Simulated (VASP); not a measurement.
# Al16H (a cell with a defect) in VASP: settings compared

Al16H (a cell with a defect) is run at these levels: PBE, LDA; tasks: single point.

All numbers are computed with VASP 6.6.1; they aren't measurements. Logs are shortened: lines on timing, memory, paths and dates and some standing lists are left out, and cuts for length are marked.

**1. The cell of the first run**

The cell holds a defect, 17 atoms: a = 6.996 Å, b = 6.996 Å, c = 6.996 Å, α = 109.47°, β = 109.47°, γ = 109.47°.

**2. Single point, PBE**

Contents of INCAR:

```
PREC = Accurate
ENCUT = 400
EDIFF = 1E-6
ISMEAR = 1
SIGMA = 0.1
LREAL = False
LASPH = True
NELM = 120
ALGO = Normal
ISIF = 2
LWAVE = False
LCHARG = False
GGA = PE
NBANDS = 38
GGA_COMPAT = False
```

Contents of KPOINTS:

```
regular mesh
0
Gamma
  3 3 3
```

Contents of POSCAR:

```
Al16H
1.0
   -4.0389296000      4.0389296000      4.0389296000
    4.0389296000     -4.0389296000      4.0389296000
    4.0389296000      4.0389296000     -4.0389296000
Al H
16 1
Direct
   -0.0001762326     -0.0159100403     -0.0002217406
   -0.0001849658      0.2498164419      0.7339802924
   -0.0002068462      0.5003125807      0.4952741877
   -0.0001950663      0.7453025398      0.2502599378
    0.2448066533     -0.0007196886      0.7493010172
    0.2503130655      0.2497787320      0.4953364599
    0.2656077845      0.5156249003      0.2655696309
    0.2503521000      0.7453614222     -0.0002190098
    0.5042970946      0.0047978410      0.5042936270
    0.4952540911      0.2497134083      0.2502392710
    0.4953402911      0.5003936929     -0.0001797953
    0.5043627836      0.7543036752      0.7547391924
    0.7494040055     -0.0006785282      0.2448442657
    0.7340299743      0.2498122804     -0.0002173369
    0.7492878998      0.4948282802      0.7492774034
    0.7547514755      0.7542185106      0.5042816217
   -0.0001332584      0.2500476421     -0.0001539236
```

Potentials or basis: VASP PAW PBE potentials, release 64 (Al, H).

On the command line:

```
$ cat potpaw_PBE.64/Al/POTCAR potpaw_PBE.64/H/POTCAR > POTCAR
$ mpirun -np 1 vasp_std > vasp.out
```

OUTCAR:

```text
PREC = Accurate
   ENCUT = 400
   EDIFF = 1E-6
   ISMEAR = 1
   LREAL = False
   LASPH = True
   NELM = 120
   ISIF = 2
   GGA = PE

 ion  position               nearest neighbor table
   1  1.000  0.984  1.000-  17 1.86   8 2.79  15 2.80   4 2.80  10 2.83   5 2.83  12 2.83  13 2.83
                            16 2.83   6 2.83  14 3.04   2 3.04   7 3.04
   2  1.000  0.250  0.734-  17 1.86  13 2.79   6 2.79   3 2.79   9 2.83  11 2.83   5 2.83  15 2.83
                             8 2.83  16 2.83   1 3.04  14 3.04   7 3.04
   3  1.000  0.500  0.495-   2 2.79   4 2.80  14 2.83   7 2.83  16 2.85   5 2.85  13 2.86   6 2.86
                             8 2.88  15 2.88  10 2.88  12 2.88
   4  1.000  0.745  0.250-   1 2.80   3 2.80   7 2.83  14 2.83   5 2.85  16 2.85  15 2.86   8 2.86
                            13 2.88  11 2.88   6 2.88   9 2.88
   5  0.245  0.999  0.749-  14 2.79  16 2.80   1 2.83   2 2.83   3 2.85   4 2.85  10 2.86  11 2.86
                             8 2.88   6 2.88   9 2.88  12 2.88
   6  0.250  0.250  0.495-   2 2.79  10 2.80   1 2.83   7 2.83   9 2.85  15 2.85  13 2.86   3 2.86
                             5 2.88   4 2.88  11 2.88  12 2.88
   7  0.266  0.516  0.266-  17 1.86  16 2.79  12 2.79   9 2.79  11 2.83   4 2.83   3 2.83   8 2.83
                            10 2.83   6 2.83   1 3.04  14 3.04   2 3.04
   8  0.250  0.745  1.000-   1 2.79  11 2.80   7 2.83   2 2.83  13 2.85  12 2.85   4 2.86  15 2.86
                            10 2.88   5 2.88   3 2.88   9 2.88
   9  0.504  0.005  0.504-   7 2.79  15 2.80  14 2.83   2 2.83   6 2.85  10 2.85  12 2.86  16 2.86
                             4 2.88   5 2.88   8 2.88  13 2.88
  10  0.495  0.250  0.250-  14 2.79   6 2.80   1 2.83   7 2.83   9 2.85  15 2.85   5 2.86  11 2.86
                             8 2.88  16 2.88   3 2.88  13 2.88
  11  0.495  0.500  1.000-  14 2.80   8 2.80   7 2.83   2 2.83  13 2.85  12 2.85  10 2.86   5 2.86
                            16 2.88   4 2.88   6 2.88  15 2.88
  12  0.504  0.754  0.755-   7 2.79  13 2.80   1 2.83  14 2.83  11 2.85   8 2.85  16 2.86   9 2.86
                            15 2.88   6 2.88   5 2.88   3 2.88
  13  0.749  0.999  0.245-   2 2.79  12 2.80   1 2.83  14 2.83  11 2.85   8 2.85   6 2.86   3 2.86
                             4 2.88  16 2.88  10 2.88   9 2.88
  14  0.734  0.250  1.000-  17 1.86   5 2.79  10 2.79  11 2.80   9 2.83   4 2.83   3 2.83  12 2.83
                            15 2.83  13 2.83   1 3.04   7 3.04   2 3.04
  15  0.749  0.495  0.749-   1 2.80   9 2.80  14 2.83   2 2.83   6 2.85  10 2.85   4 2.86   8 2.86
                            16 2.88  12 2.88  11 2.88   3 2.88
  16  0.755  0.754  0.504-   7 2.79   5 2.80   1 2.83   2 2.83   3 2.85   4 2.85  12 2.86   9 2.86
                            15 2.88  11 2.88  10 2.88  13 2.88
  17  1.000  0.250  1.000-   7 1.86  14 1.86   2 1.86   1 1.86

  LATTYP: Found a body centered cubic cell.
 ALAT       =     8.0778592000

  Lattice vectors:

 A1 = (  -4.0389296000,   4.0389296000,   4.0389296000)
 A2 = (   4.0389296000,  -4.0389296000,   4.0389296000)
 A3 = (   4.0389296000,   4.0389296000,  -4.0389296000)

Analysis of symmetry for initial positions (statically):
=====================================================================
 Subroutine PRICEL returns:
 Original cell was already a primitive cell.

 Routine SETGRP: Setting up the symmetry group for a
 body centered cubic supercell.

 Subroutine GETGRP returns: Found  1 space group operations
 (whereof  1 operations were pure point group operations)
 out of a pool of 48 trial point group operations.

The static configuration has the point symmetry C_1 .

Analysis of symmetry for dynamics (positions and initial velocities):
=====================================================================
 Subroutine PRICEL returns:
 Original cell was already a primitive cell.

 Routine SETGRP: Setting up the symmetry group for a
 body centered cubic supercell.

 Subroutine GETGRP returns: Found  1 space group operations
 (whereof  1 operations were pure point group operations)
 out of a pool of 48 trial point group operations.

The dynamic configuration has the point symmetry C_1 .

 Subroutine INISYM returns: Found  1 space group operations
 (whereof  1 operations are pure point group operations),
 and found     1 'primitive' translations

----------------------------------------------------------------------------------------

                                     Primitive cell

  volume of cell :     263.5475
[... 60 lines left out ...]
     0.041265059  0.000000000  0.041265059     0.000000000  0.333333333  0.000000000
     0.041265059  0.041265059  0.000000000     0.000000000  0.000000000  0.333333333

  Length of vectors
     0.058357606  0.058357606  0.058357606

  Shift w.r.t. Gamma in fractional coordinates (k-lattice)
     0.000000000  0.000000000  0.000000000

 Subroutine IBZKPT returns following result:
 ===========================================

 Found     14 irreducible k-points:

 Following reciprocal coordinates:
            Coordinates               Weight
  0.000000  0.000000  0.000000      1.000000
  0.333333  0.000000  0.000000      2.000000
  0.000000  0.333333  0.000000      2.000000
  0.000000  0.000000  0.333333      2.000000
  0.333333  0.000000 -0.333333      2.000000
  0.333333 -0.333333  0.000000      2.000000
  0.000000  0.333333 -0.333333      2.000000
  0.333333  0.333333  0.000000      2.000000
  0.000000  0.333333  0.333333      2.000000
  0.333333  0.000000  0.333333      2.000000
 -0.333333 -0.333333 -0.333333      2.000000
 -0.333333  0.333333  0.333333      2.000000
  0.333333 -0.333333  0.333333      2.000000
  0.333333  0.333333 -0.333333      2.000000
   k-points           NKPTS =     14   k-points in BZ     NKDIM =     14   number of bands    NBANDS=     38
   number of dos      NEDOS =    301   number of ions     NIONS =     17
   total plane-waves  NPLWV = 110592
   dimension x,y,z NGX =    48 NGY =   48 NGZ =   48
   dimension x,y,z NGXF=    96 NGYF=   96 NGZF=   96
   ions per type =              16   1
   NGX,Y,Z   is equivalent  to a cutoff of  11.41, 11.41, 11.41 a.u.
   NGXF,Y,Z  is equivalent  to a cutoff of  22.81, 22.81, 22.81 a.u.
 SYSTEM =  unknown system
   PREC   = accura    normal or accurate (medium, high low for compatibility)
   ISTART =      0    job   : 0-new  1-cont  2-samecut
   ICHARG =      2    charge: 1-file 2-atom 10-const
   ISPIN  =      1    spin polarized calculation?
   LNONCOLLINEAR =      F non collinear calculations
   LSORBIT =      F    spin-orbit coupling
   LASPH  =      T    aspherical Exc in radial PAW
   ENCUT  =  400.0 eV  29.40 Ry    5.42 a.u.  11.41 11.41 11.41*2*pi/ulx,y,z
   NELM   =    120;   NELMIN=  2; NELMDL= -5     # of ELM steps
   EDIFF  = 0.1E-05   stopping-criterion for ELM
   LREAL  =      F    real-space projection
   EDIFFG = 0.1E-04   stopping-criterion for IOM
   NSW    =      0    number of steps for IOM
   IBRION =     -1    ionic relax: 0-MD 1-quasi-New 2-CG
   NFREE  =      0    steps in history (QN), initial steepest desc. (CG)
   ISIF   =      2    stress and relaxation
   ISYM   =      2    0-nonsym 1-usesym 2-fastsym
   POTIM  = 0.5000    time-step for ionic-motion
   TEBEG  =    0.0;   TEEND  =   0.0 temperature during run
   PSTRESS=    0.0 pullay stress
   NELECT =      49.0000    total number of electrons
   NUPDOWN=      -1.0000    fix difference up-down
   EMIN   =  10.00;   EMAX   =-10.00  energy-range for DOS
   EFERMI =   0.00;   METHOD = LEGACY
   ISMEAR =     1;   SIGMA  =   0.10  broadening in eV -4-tet -1-fermi 0-gaus
   EFERMI_NEDOS =   21; number of points for ismear=-14 and -15
   IALGO  =     38    algorithm
   IMIX   =      4    mixing-type and parameters
     AMIX     =   0.40;   BMIX     =  1.00
     AMIX_MAG =   1.60;   BMIX_MAG =  1.00
  volume/ion in A,a.u.               =      15.50       104.62
  Fermi-wavevector in a.u.,A,eV,Ry     =   0.934374  1.765710 11.878622  0.873054
  Thomas-Fermi vector in A             =   2.061172
   LORBIT       =      0    0 simple, 1 ext, 2 COOP (PROOUT), +10 PAW based schemes
   GGA     = PE    functional components
   LHFCALC =     F    Hartree Fock is set to
   AEXX    =    0.0000 exact exchange contribution
   IVDW    =     0    specifies the selected vdW correction
   LEPSILON=     F    determine dielectric tensor
   LRPA    =     F    only Hartree local field effects (RPA)
 non-spin polarized calculation
 Methfessel and Paxton  Order N= 1 SIGMA  =   0.10
  energy-cutoff  :      400.00
  volume of cell :      263.55
 maximum number of plane-waves:      4785
 NGX is ok and might be reduce to    48

 number of electron      48.9999998 magnetization

 Free energy of the ion-electron system (eV)
  ---------------------------------------------------
  ext. energy  EPLUGINS =         0.00000000
  ---------------------------------------------------
  free energy    TOTEN  =       -62.99168675 eV

  energy without entropy =      -62.98015723  energy(sigma->0) =      -62.98784358

 E-fermi :   8.4061     XC(G=0): -10.2430

 val. band max:        8.4005522744   @ k =   0.3333  -0.3333   0.0000
 cond. band min:       8.4255191710   @ k =   0.3333   0.0000   0.3333
 fundamental gap:      0.0249668967
 Fermi energy:         8.4061177507

 k-point     1 :       0.0000    0.0000    0.0000
  band No.  band energies     occupation
      1      -3.3341      2.00000
      2      -0.4489      2.00000
      3       1.2578      2.00000
      4       1.2582      2.00000
      5       1.2588      2.00000
      6       1.3159      2.00000
[... 535 lines left out ...]
     35      10.8858      0.00000
     36      11.1317      0.00000
 [bands above 36 left out]

------------------------ aborting loop because EDIFF is reached ----------------------------------------

  FORCE on cell =-STRESS in cart. coord.  units (eV):
  Direction    XX          YY          ZZ          XY          YZ          ZX
  --------------------------------------------------------------------------------------
  -------------------------------------------------------------------------------------
  Total        2.1812046      2.1802642      2.1810893     -0.0024315      0.0014362      0.0006955
  in kB       13.2601413     13.2544242     13.2594402     -0.0147820      0.0087312      0.0042279
  external PRESSURE =      13.2580019 kB  Pullay stress =       0.0000000 kB

 VOLUME and BASIS-vectors are now :
 -----------------------------------------------------------------------------
  energy-cutoff  :      400.00
  volume of cell :      263.55
      direct lattice vectors                 reciprocal lattice vectors
    -4.038929600  4.038929600  4.038929600     0.000000000  0.123795176  0.123795176
     4.038929600 -4.038929600  4.038929600     0.123795176  0.000000000  0.123795176
     4.038929600  4.038929600 -4.038929600     0.123795176  0.123795176  0.000000000

 POSITION                                       TOTAL-FORCE (eV/Angst)
 -----------------------------------------------------------------------------------
      3.97449      4.10158      3.97485        -0.002664      0.003470     -0.003525
     -0.06470      5.99369      2.08268        -0.002895     -0.003006      0.002636
     -0.01699      4.01774      4.05844        -0.001102     -0.003467      0.004017
     -0.01713      2.03870      6.03758        -0.000276      0.003908     -0.003762
      6.07364     -0.02089      1.99841         0.001094     -0.004361     -0.003052
      1.99847      2.00279      0.01921        -0.004508     -0.002106      0.005216
[... 9 lines left out ...]
      2.03461      2.03891      4.05787         0.000953      0.004015      0.006490
      1.00984      7.06677      1.01001        -0.001395      0.000284     -0.000696
 -----------------------------------------------------------------------------------
    total drift:                               -0.000002     -0.000003     -0.000000

  FREE ENERGIE OF THE ION-ELECTRON SYSTEM (eV)
  ---------------------------------------------------
  free  energy   TOTEN  =       -62.9916867493 eV

  energy  without entropy=      -62.9801572284  energy(sigma->0) =      -62.98784358
```

Run time: 1.9 min. Hardware: 1 thread of Intel Xeon (Emerald Rapids), shared host; peak memory 0.34 GiB.

Results:

```yaml
Free_energy: -62.9917 eV
Pressure: 1.3 GPa
Largest_force: 0.008 eV/Å
Band_gap_on_the_k_mesh: zero (an odd number of electrons rules out a gap without spin polarisation)
```

Forces in eV/Å, atoms in the order of the input:
```
Al  -0.003  0.003 -0.004
Al  -0.003 -0.003  0.003
Al  -0.001 -0.003  0.004
Al   0.000  0.004 -0.004
Al   0.001 -0.004 -0.003
Al  -0.005 -0.002  0.005
Al   0.003  0.004  0.002
Al  -0.004  0.004 -0.002
Al   0.004  0.001  0.005
Al   0.004 -0.001 -0.002
Al   0.002 -0.003 -0.002
Al   0.006  0.004 -0.001
Al  -0.004 -0.006  0.000
Al   0.004 -0.004 -0.004
Al  -0.005  0.002 -0.004
Al   0.001  0.004  0.006
H   -0.001  0.000 -0.001
```

Caveat: the k points lie up to 0.37 Å⁻¹ apart, too coarse for converged energies and pressures of a metal.

**3. Single point, LDA**

Contents of INCAR:

```
PREC = Accurate ; ENCUT = 400
EDIFF = 1E-6 ; ISMEAR = 1
SIGMA = 0.1 ; LREAL = False
LASPH = True ; NELM = 120
ALGO = Normal ; ISIF = 2
LWAVE = False ; LCHARG = True
LELF = True ; LVHAR = True
NBANDS = 38 ; GGA_COMPAT = False
```

Contents of KPOINTS:

```
Automatic mesh
0
Gamma
  3 3 3
```

Contents of POSCAR:

```
Al16H
1.0
   -4.0389296000      4.0389296000      4.0389296000
    4.0389296000     -4.0389296000      4.0389296000
    4.0389296000      4.0389296000     -4.0389296000
Al H
16 1
Direct
   -0.0017614400     -0.0163558000     -0.0025697300
   -0.0017701800      0.2493706800      0.7316323000
   -0.0017920600      0.4998668200      0.4929262000
   -0.0017802800      0.7448567800      0.2479119500
    0.2432214400     -0.0011654500      0.7469530300
    0.2487278600      0.2493329700      0.4929884700
    0.2640225700      0.5151791400      0.2632216400
    0.2487668900      0.7449156600     -0.0025670000
    0.5027118800      0.0043520800      0.5019456400
    0.4936688800      0.2492676500      0.2478912800
    0.4937550800      0.4999479300     -0.0025277800
    0.5027775700      0.7538579100      0.7523912000
    0.7478188000     -0.0011242900      0.2424962800
    0.7324447600      0.2493665200     -0.0025653300
    0.7477026900      0.4943825200      0.7469294100
    0.7531662700      0.7537727500      0.5019336300
   -0.0017184700      0.2496018800     -0.0025019100
```

Potentials or basis: VASP PAW LDA potentials, release 64 (Al, H).

On the command line:

```
$ cat potpaw_LDA.64/Al/POTCAR potpaw_LDA.64/H/POTCAR > POTCAR
$ mpirun -np 1 vasp_std > vasp.out
```

Run time: 2 min. Hardware: 1 thread of Intel Xeon 8481C, shared host; peak memory 0.28 GiB.

The run converged. Its results:

| Item | Value |
| --- | --- |
| Free energy | -70.3372 eV |
| Pressure | -1.9 GPa |
| Largest force | 0.044 eV/Å |
| Band gap on the k mesh | zero (an odd number of electrons rules out a gap without spin polarisation) |

Forces on the atoms (eV/Å):
```
Al  -0.024  0.025 -0.025
Al  -0.024 -0.024  0.024
Al   0.002 -0.011  0.011
Al   0.003  0.011 -0.011
Al  -0.002 -0.012 -0.011
Al  -0.012  0.001  0.012
Al   0.024  0.025  0.024
Al  -0.012  0.011  0.002
Al   0.011 -0.002  0.012
Al   0.012  0.003 -0.010
Al   0.010 -0.011  0.001
Al   0.013  0.011 -0.004
Al  -0.011 -0.013 -0.003
Al   0.025 -0.025 -0.025
Al  -0.012 -0.002 -0.011
Al  -0.002  0.011  0.013
H   -0.001  0.000 -0.001
```

Levels at points of the mesh, in eV from the Fermi level:
```tsv
k point	band 21	band 22	band 23	band 24	band 25	band 26	band 27	band 28
(0.00, 0.00, 0.00)	0.78	0.78	0.79	0.90	0.90	0.90	0.91	0.91
```

Caveat: the k points lie up to 0.37 Å⁻¹ apart, too coarse for converged energies and pressures of a metal.

The gap in the log of VASP goes by the Fermi energy; the results here count the filled bands.